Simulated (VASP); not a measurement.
# Al13Ga3P16 (P1) in VASP: single point with PBEsol

Aim: the single point of Al13Ga3P16 with PBEsol.

Program: VASP 6.6.1. These are calculated values, not measurements. Logs are shortened: lines on timing, memory, paths and dates and some standing lists are left out, and cuts for length are marked.

## 1. The cell of the first run

The typed cell holds 64 atoms: a = 10.931 Å, b = 10.931 Å, c = 10.931 Å, α = 90.00°, β = 90.00°, γ = 90.00°.

## 2. Single point, PBEsol

INCAR reads:

```
PREC = Accurate ; ENCUT = 520
EDIFF = 1E-6 ; ISMEAR = -1
SIGMA = 0.05 ; LREAL = Auto
LASPH = True ; NELM = 60
ALGO = Normal ; ISIF = 2
LWAVE = False ; LCHARG = True
GGA = PS ; LELF = True
LVHAR = True ; ISYM = 0
NBANDS = 196
```

KPOINTS reads:

```
Automatic mesh
0
Gamma
  1 1 1
  0.25 0.25 0.25
```

POSCAR reads:

```
Al13Ga3P16
1.0
   10.9314836632      0.0000000000      0.0000000000
    0.0000000000     10.9314836632      0.0000000000
    0.0000000000      0.0000000000     10.9314836632
Al Ga P
26 6 32
Direct
    0.0004030000      0.0001600000      0.0000800000
    0.0005610000      0.0000110000      0.4998310000
    0.0005990000      0.4997260000      0.0000050000
    0.5002020000      0.0005160000      0.0001240000
    0.4999420000      0.0004170000      0.5003160000
    0.5003380000      0.4998470000      0.0002520000
    0.2505010000      0.7500760000      0.0004240000
    0.7503620000      0.2498910000      0.0000440000
    0.7500590000      0.2502390000      0.5001820000
    0.7503700000      0.7499810000      0.0001480000
    0.7505370000      0.7497970000      0.4999980000
    0.2499360000      0.9999510000      0.2504400000
    0.2501000000      0.0004930000      0.7497420000
    0.2499330000      0.4997790000      0.2507670000
    0.2503750000      0.4996730000      0.7500810000
    0.7501700000      0.9999680000      0.2500310000
    0.7500770000      0.0000480000      0.7501210000
    0.7502720000      0.4996820000      0.2505340000
    0.7504470000      0.4999290000      0.7497060000
    0.0005360000      0.2498550000      0.2503370000
    0.0005050000      0.2498660000      0.7498230000
    0.0003040000      0.7494650000      0.2504750000
    0.0005280000      0.7500850000      0.7499880000
    0.4996700000      0.2500560000      0.2505800000
    0.5001920000      0.7499900000      0.2507130000
    0.5000540000      0.7499970000      0.7500860000
    0.0009800000      0.5002830000      0.5005070000
    0.5003690000      0.5002220000      0.5005610000
    0.2508680000      0.2501500000      0.0002760000
    0.2509270000      0.2508750000      0.5006170000
    0.2507180000      0.7498020000      0.5004370000
    0.5003040000      0.2504560000      0.7504050000
    0.1257480000      0.1252390000      0.1249860000
    0.1256840000      0.1254930000      0.6245060000
    0.1254810000      0.6249620000      0.1253420000
    0.1257230000      0.6250760000      0.6250300000
    0.6251810000      0.1254360000      0.1254870000
    0.6249090000      0.1253610000      0.6256660000
    0.6254600000      0.6250950000      0.1256230000
    0.6252700000      0.6252180000      0.6252020000
    0.3751100000      0.3751390000      0.1253980000
    0.3759710000      0.3750950000      0.6252170000
    0.3755270000      0.8753350000      0.1255590000
    0.3752590000      0.8751590000      0.6252410000
    0.8755290000      0.3751000000      0.1253510000
    0.8757770000      0.3753460000      0.6248590000
    0.8755750000      0.8750430000      0.1254420000
    0.8755170000      0.8752260000      0.6252420000
    0.3746030000      0.1252180000      0.3754570000
    0.3752060000      0.1255780000      0.8748020000
    0.3752000000      0.6246560000      0.3757760000
    0.3754080000      0.6249790000      0.8753000000
    0.8752560000      0.1250240000      0.3751280000
    0.8754250000      0.1250680000      0.8749830000
    0.8756600000      0.6243760000      0.3755700000
    0.8755990000      0.6250140000      0.8751010000
    0.1251800000      0.3748740000      0.3758870000
    0.1256750000      0.3744830000      0.8751580000
    0.1255340000      0.8743170000      0.3754010000
    0.1257590000      0.8752720000      0.8752780000
    0.6246720000      0.3753010000      0.3754520000
    0.6254960000      0.3751290000      0.8750660000
    0.6254210000      0.8752730000      0.3755030000
    0.6252470000      0.8751820000      0.8753060000
```

Potentials or basis: VASP PAW PBE potentials, release 64 (Al, Ga_d, P).

The run is started by

```console
$ cat potpaw_PBE.64/Al/POTCAR potpaw_PBE.64/Ga_d/POTCAR potpaw_PBE.64/P/POTCAR > POTCAR
$ mpirun -np 1 vasp_std > vasp.out
```

OUTCAR:

```text
PREC = Accurate
   ENCUT = 520
   EDIFF = 1E-6
   ISMEAR = -1
   LREAL = Auto
   LASPH = True
   NELM = 60
   ISIF = 2
   GGA = PS
   ISYM = 0

 ion  position               nearest neighbor table
   1  0.000  0.000  0.000-  54 2.37  60 2.37  47 2.37  33 2.37
   2  0.001  0.000  0.500-  53 2.37  59 2.37  48 2.37  34 2.37
   3  0.001  0.500  0.000-  45 2.37  58 2.37  56 2.37  35 2.37
   4  0.500  0.001  0.000-  64 2.37  37 2.37  43 2.37  50 2.37
   5  0.500  0.000  0.500-  44 2.37  49 2.37  38 2.37  63 2.37
   6  0.500  0.500  0.000-  52 2.37  62 2.37  41 2.37  39 2.37
[... 56 lines left out ...]
  63  0.625  0.875  0.376-  16 2.37  11 2.37  25 2.37   5 2.37
  64  0.625  0.875  0.875-  17 2.37  10 2.37   4 2.37  26 2.37

IMPORTANT INFORMATION: All symmetrisations will be switched off!
NOSYMM: (Re-)initialisation of all symmetry stuff for point group C_1.

----------------------------------------------------------------------------------------

                                     Primitive cell

  volume of cell :    1306.2832

  direct lattice vectors                    reciprocal lattice vectors
    10.931483663  0.000000000  0.000000000     0.091478891  0.000000000  0.000000000
     0.000000000 10.931483663  0.000000000     0.000000000  0.091478891  0.000000000
     0.000000000  0.000000000 10.931483663     0.000000000  0.000000000  0.091478891

  length of vectors
    10.931483663 10.931483663 10.931483663     0.091478891  0.091478891  0.091478891

  position of ions in fractional coordinates (direct lattice)
     0.000403000  0.000160000  0.000080000
     0.000561000  0.000011000  0.499831000
     0.000599000  0.499726000  0.000005000
     0.500202000  0.000516000  0.000124000
     0.499942000  0.000417000  0.500316000
     0.500338000  0.499847000  0.000252000
[... 56 lines left out ...]
     0.625421000  0.875273000  0.375503000
     0.625247000  0.875182000  0.875306000

  ion indices of the primitive-cell ions
   primitive index   ion index
                 1           1
                 2           2
                 3           3
                 4           4
                 5           5
                 6           6
[... 56 lines left out ...]
                63          63
                64          64

----------------------------------------------------------------------------------------

 KPOINTS: Automatic mesh

Automatic generation of k-mesh.
 Grid dimensions read from file:
 generate k-points for:    1    1    1

 Generating k-lattice:

  Cartesian coordinates                     Fractional coordinates (reciprocal lattice)
     0.091478891  0.000000000  0.000000000     1.000000000  0.000000000  0.000000000
     0.000000000  0.091478891  0.000000000     0.000000000  1.000000000  0.000000000
     0.000000000  0.000000000  0.091478891     0.000000000  0.000000000  1.000000000

  Length of vectors
     0.091478891  0.091478891  0.091478891

  Shift w.r.t. Gamma in fractional coordinates (k-lattice)
     0.250000000  0.250000000  0.250000000

 Subroutine IBZKPT returns following result:
 ===========================================

 Found      4 irreducible k-points:

 Following reciprocal coordinates:
            Coordinates               Weight
  0.250000  0.250000  0.250000      2.000000
 -0.250000  0.250000  0.250000      2.000000
 -0.250000 -0.250000  0.250000      2.000000
  0.250000 -0.250000  0.250000      2.000000
   k-points           NKPTS =      4   k-points in BZ     NKDIM =      4   number of bands    NBANDS=    196
   number of dos      NEDOS =    301   number of ions     NIONS =     64
   total plane-waves  NPLWV = 592704
   dimension x,y,z NGX =    84 NGY =   84 NGZ =   84
   dimension x,y,z NGXF=   168 NGYF=  168 NGZF=  168
   ions per type =              26   6  32
   NGX,Y,Z   is equivalent  to a cutoff of  12.77, 12.77, 12.77 a.u.
   NGXF,Y,Z  is equivalent  to a cutoff of  25.55, 25.55, 25.55 a.u.
 SYSTEM =  unknown system
   PREC   = accura    normal or accurate (medium, high low for compatibility)
   ISTART =      0    job   : 0-new  1-cont  2-samecut
   ICHARG =      2    charge: 1-file 2-atom 10-const
   ISPIN  =      1    spin polarized calculation?
   LNONCOLLINEAR =      F non collinear calculations
   LSORBIT =      F    spin-orbit coupling
   LASPH  =      T    aspherical Exc in radial PAW
   ENCUT  =  520.0 eV  38.22 Ry    6.18 a.u.  20.33 20.33 20.33*2*pi/ulx,y,z
   NELM   =     60;   NELMIN=  2; NELMDL= -5     # of ELM steps
   EDIFF  = 0.1E-05   stopping-criterion for ELM
   LREAL  =      T    real-space projection
   EDIFFG = 0.1E-04   stopping-criterion for IOM
   NSW    =      0    number of steps for IOM
   IBRION =     -1    ionic relax: 0-MD 1-quasi-New 2-CG
   NFREE  =      0    steps in history (QN), initial steepest desc. (CG)
   ISIF   =      2    stress and relaxation
   ISYM   =      0    0-nonsym 1-usesym 2-fastsym
   POTIM  = 0.5000    time-step for ionic-motion
   TEBEG  =    0.0;   TEEND  =   0.0 temperature during run
   PSTRESS=    0.0 pullay stress
   NELECT =     316.0000    total number of electrons
   NUPDOWN=      -1.0000    fix difference up-down
   EMIN   =  10.00;   EMAX   =-10.00  energy-range for DOS
   EFERMI =   0.00;   METHOD = LEGACY
   ISMEAR =    -1;   SIGMA  =   0.05  broadening in eV -4-tet -1-fermi 0-gaus
   EFERMI_NEDOS =   21; number of points for ismear=-14 and -15
   IALGO  =     38    algorithm
   IMIX   =      4    mixing-type and parameters
     AMIX     =   0.40;   BMIX     =  1.00
     AMIX_MAG =   1.60;   BMIX_MAG =  1.00
  volume/ion in A,a.u.               =      20.41       137.74
  Fermi-wavevector in a.u.,A,eV,Ry     =   1.020058  1.927630 14.157104  1.040518
  Thomas-Fermi vector in A             =   2.153606
   LORBIT       =      0    0 simple, 1 ext, 2 COOP (PROOUT), +10 PAW based schemes
   GGA     = PS    functional components
   LHFCALC =     F    Hartree Fock is set to
   AEXX    =    0.0000 exact exchange contribution
   IVDW    =     0    specifies the selected vdW correction
   LEPSILON=     F    determine dielectric tensor
   LRPA    =     F    only Hartree local field effects (RPA)
 non-spin polarized calculation
  energy-cutoff  :      520.00
  volume of cell :     1306.28
 maximum number of plane-waves:     35129
 NGX is ok and might be reduce to    84

 number of electron     316.0000002 magnetization

 Free energy of the ion-electron system (eV)
  ---------------------------------------------------
  ext. energy  EPLUGINS =         0.00000000
  ---------------------------------------------------
  free energy    TOTEN  =      -345.31343271 eV

  energy without entropy =     -345.31343270  energy(sigma->0) =     -345.31343270

 E-fermi :   5.3570     XC(G=0):  -9.4713

 val. band max:        4.3437954328   @ k =   0.2500  -0.2500   0.2500
 cond. band min:       6.3643791410   @ k =   0.2500  -0.2500   0.2500
 fundamental gap:      2.0205837082
 Fermi energy:         5.3570074074

 k-point     1 :       0.2500    0.2500    0.2500
  band No.  band energies     occupation
      1      -9.7404      2.00000
      2      -9.7209      2.00000
      3      -9.7151      2.00000
      4      -9.7079      2.00000
      5      -9.7058      2.00000
      6      -9.6955      2.00000
[... 162 lines left out ...]
    169       7.4430      0.00000
    170       7.5393      0.00000

 k-point     2 :      -0.2500    0.2500    0.2500
  band No.  band energies     occupation
      1      -9.7404      2.00000
      2      -9.7209      2.00000
      3      -9.7151      2.00000
      4      -9.7079      2.00000
      5      -9.7058      2.00000
      6      -9.6955      2.00000
[... 162 lines left out ...]
    169       7.4436      0.00000
    170       7.5156      0.00000

 k-point     3 :      -0.2500   -0.2500    0.2500
  band No.  band energies     occupation
      1      -9.7404      2.00000
      2      -9.7209      2.00000
      3      -9.7151      2.00000
      4      -9.7079      2.00000
      5      -9.7058      2.00000
      6      -9.6955      2.00000
[... 162 lines left out ...]
    169       7.4470      0.00000
    170       7.5024      0.00000

 k-point     4 :       0.2500   -0.2500    0.2500
  band No.  band energies     occupation
      1      -9.7404      2.00000
      2      -9.7209      2.00000
      3      -9.7151      2.00000
      4      -9.7079      2.00000
      5      -9.7058      2.00000
      6      -9.6955      2.00000
[... 162 lines left out ...]
    169       7.4546      0.00000
    170       7.5094      0.00000
 [bands above 170 left out]

------------------------ aborting loop because EDIFF is reached ----------------------------------------

  FORCE on cell =-STRESS in cart. coord.  units (eV):
  Direction    XX          YY          ZZ          XY          YZ          ZX
  --------------------------------------------------------------------------------------
  -------------------------------------------------------------------------------------
  Total        0.1350132      0.1033526      0.0885254     -0.1555071     -0.1638903     -0.1690681
  in kB        0.1655959      0.1267636      0.1085778     -0.1907320     -0.2010141     -0.2073647
  external PRESSURE =       0.1336457 kB  Pullay stress =       0.0000000 kB

 VOLUME and BASIS-vectors are now :
 -----------------------------------------------------------------------------
  energy-cutoff  :      520.00
  volume of cell :     1306.28
      direct lattice vectors                 reciprocal lattice vectors
    10.931483663  0.000000000  0.000000000     0.091478891  0.000000000  0.000000000
     0.000000000 10.931483663  0.000000000     0.000000000  0.091478891  0.000000000
     0.000000000  0.000000000 10.931483663     0.000000000  0.000000000  0.091478891

 POSITION                                       TOTAL-FORCE (eV/Angst)
 -----------------------------------------------------------------------------------
      0.00441      0.00175      0.00087         0.008243      0.002447      0.008199
      0.00613      0.00012      5.46389         0.011740     -0.001912      0.014320
      0.00655      5.46275      0.00005         0.009145      0.009715      0.014070
      5.46795      0.00564      0.00136        -0.000316      0.006886      0.005603
      5.46511      0.00456      5.46920         0.003839     -0.000263     -0.000888
      5.46944      5.46407      0.00275         0.004553      0.010025      0.004754
[... 56 lines left out ...]
      6.83678      9.56803      4.10480        -0.010894     -0.006011     -0.010415
      6.83488      9.56704      9.56839        -0.008118     -0.007944     -0.012333
 -----------------------------------------------------------------------------------
    total drift:                                0.055848      0.043526      0.047096

  FREE ENERGIE OF THE ION-ELECTRON SYSTEM (eV)
  ---------------------------------------------------
  free  energy   TOTEN  =      -345.3134327087 eV

  energy  without entropy=     -345.3134326957  energy(sigma->0) =     -345.31343270
```

Run time: 78 min. Hardware: 1 thread of Intel Xeon 8259CL, shared host; peak memory 1.4 GiB.

What came out:

| Property | Result |
| --- | --- |
| Free energy | -345.3134 eV |
| Pressure | 0.0 GPa |
| Largest force | 0.030 eV/Å |
| Band gap on the k mesh | 2.02 eV |

Forces on the atoms (eV/Å):
```
Al   0.008  0.002  0.008
Al   0.012 -0.002  0.014
Al   0.009  0.010  0.014
Al   0.000  0.007  0.006
Al   0.004  0.000 -0.001
Al   0.005  0.010  0.005
Al   0.008  0.008  0.004
Al   0.003  0.017  0.015
Al   0.002  0.012  0.016
Al   0.007  0.010  0.015
Al   0.005  0.009  0.021
Al   0.012  0.000 -0.001
Al   0.007  0.002  0.005
Al   0.004  0.002  0.000
Al   0.020  0.011  0.009
Al   0.006  0.009  0.007
Al   0.010  0.009  0.009
Al   0.004  0.013  0.002
Al  -0.002  0.014  0.010
Al   0.000  0.016 -0.005
Al   0.009  0.015 -0.001
Al   0.005  0.010  0.001
Al   0.011  0.015  0.012
Al   0.005  0.004 -0.005
Al   0.006  0.004  0.007
Al   0.013  0.005  0.011
Ga  -0.001 -0.014 -0.011
Ga  -0.013 -0.003  0.006
Ga  -0.009 -0.007 -0.015
Ga  -0.012 -0.010 -0.014
Ga  -0.006 -0.003 -0.006
Ga  -0.010  0.000 -0.006
P   -0.004  0.005 -0.006
P   -0.002  0.002  0.001
P   -0.007 -0.013 -0.006
P   -0.004 -0.006 -0.010
P   -0.003 -0.011 -0.009
P    0.004  0.010  0.000
P   -0.009 -0.017 -0.008
P   -0.006 -0.020 -0.011
P   -0.006 -0.011 -0.004
P    0.002  0.000 -0.002
P   -0.014 -0.008 -0.011
P   -0.014 -0.017 -0.007
P   -0.009 -0.018 -0.008
P    0.004 -0.002  0.000
P   -0.004 -0.008 -0.006
P   -0.013 -0.005 -0.012
P    0.000  0.012  0.012
P    0.016  0.013  0.013
P    0.014  0.012  0.010
P   -0.009 -0.011 -0.012
P   -0.008 -0.016 -0.009
P   -0.006 -0.015 -0.008
P   -0.003  0.000 -0.004
P   -0.010 -0.016 -0.015
P    0.016  0.007  0.016
P    0.000 -0.003  0.008
P    0.001  0.002  0.005
P   -0.020 -0.013 -0.018
P    0.001  0.003  0.006
P   -0.010 -0.015 -0.014
P   -0.011 -0.006 -0.010
P   -0.008 -0.008 -0.012
```

Levels at points of the mesh, in eV from the valence-band top:
```csv
k point,band 154,band 155,band 156,band 157,band 158,band 159,band 160,band 161,band 162,band 163
"(0.25, 0.25, 0.25)",-0.34,-0.34,-0.32,0.00,0.00,2.02,2.06,2.09,2.63,2.68
```

Caveat: the PAW data sets were made with another functional, which shifts forces and pressure a little; a shifted mesh leaves out Γ, where band edges can lie. A k mesh can miss the band edges.
